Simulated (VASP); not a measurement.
Input of a VASP 6.6.1 run:

INCAR

```
PREC = Accurate ; ENCUT = 600
EDIFF = 1E-8 ; ISMEAR = 0
SIGMA = 0.01 ; LREAL = False
LASPH = True ; NELM = 100
ALGO = Normal ; ISIF = 3
LWAVE = False ; LCHARG = True
GGA = PS ; IBRION = 6
NFREE = 2 ; POTIM = 0.015
NSW = 1
```

The input KPOINTS:

```
Automatic mesh
0
Gamma
  10 10 10
```

File POSCAR:

```
AgCl
1.0
    0.0000000000      2.6811000000      2.6811000000
    2.6811000000      0.0000000000      2.6811000000
    2.6811000000      2.6811000000      0.0000000000
Ag Cl
1 1
Direct
    0.0000000000      0.0000000000      0.0000000000
    0.5000000000      0.5000000000      0.5000000000
```

Potentials or basis: VASP PAW PBE potentials, release 64 (Ag, Cl).

Command:

```bash
$ cat potpaw_PBE.64/Ag/POTCAR potpaw_PBE.64/Cl/POTCAR > POTCAR
$ mpirun -np 1 vasp_std > vasp.out
```

(1) What does it give for the elastic constants C11, C12, C44?

(2) Predict the Voigt bulk modulus.

(3) What does it give for the highest phonon frequency at Γ, LO-TO splitting left out?

Results:

(1) 106, 56, 3 GPa.

(2) 73 GPa.

(3) 137 cm⁻¹.

Note on the elastic constants: the cell is under a pressure of 3.0 GPa, the mean of the first three numbers on OUTCAR's first "in kB" line. By convention, VASP's IBRION = 6 tables give the curvature of the energy in logarithmic strain, while the moduli and stability follow from the slopes of stress against strain. In a stressed cell the two differ by the pressure in the nine constants of the upper-left block (C11, C12, …, C33). So 3.0 GPa was added to those nine, and the others, such as C44, are unchanged. That makes C11 106 GPa in place of 103, and the Voigt bulk modulus 73 GPa in place of 70.

Caveat: the cell is under stress, which shifts elastic constants; the PAW data sets were made with another functional, which shifts forces and pressure a little.

Cost: a run of the PBEsol elastic-constant calculation behind this (2 atoms in its input) took 9.1 min on one MPI rank of AMD EPYC 9R45 (Zen 5). The host was shared with other jobs.
